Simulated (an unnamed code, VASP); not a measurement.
**One calculation of P, two programs**

```xyz
1
Lattice="4.2088 0.0000 0.0000 0.0000 4.2088 0.0000 0.0000 0.0000 4.2467" Properties=species:S:1:pos:R:3 pbc="T T T"
P     0.0000    0.0000    0.0000
```

Change from the starting cell: strain -0.015 along x and y, -0.030 along z, atoms carried along.

Alike in both runs: task single point; functional PBEsol; dispersion D3(BJ); k mesh 12 × 12 × 12; occupations gaussian, width 0.15 eV; no spin polarisation.

|  | VASP | unnamed code |
| --- | --- | --- |
| version | VASP 6.6.1 | unnamed code |
| potentials or method | VASP PAW PBE potentials, release 64 (P) | scalar-relativistic, plane waves, PAW |
| plane-wave cutoff (eV) | 520 | 420 |
| valence electrons in the cell | 5 | 5 |

|  | VASP | unnamed code | unnamed code less VASP |
| --- | --- | --- | --- |
| gap on the k mesh at the Fermi level (eV) | none | none | - |
| pressure (GPa) | -4.6 | -4.6 | +0.01 |
| traceless stress, the component that is largest in VASP (GPa) | 0.11 | 0.11 | 0.000 |

VASP's potentials were made for PBE, not for PBEsol. A gap of «none» marks a metal or a gap that the smearing closes.

Run times:

|  | VASP | unnamed code |
| --- | --- | --- |
| wall time | not given | 6.8 s |
| run on | 1 core | 1 thread |
| processor | Intel Xeon 6975P-C (Granite Rapids) | Arm Neoverse V2 |
| launch command | `mpirun -np 1 vasp_std > vasp.out` | `dft run input.yaml --threads 1 --pin off --max-ram 2560MiB --backend cpu --events-out ev --progress --plain --runs-dir out` |

Each time is that of a single run on a shared host, so it is rough. A run may also have computed things that aren't shown. The unnamed code was a development build.
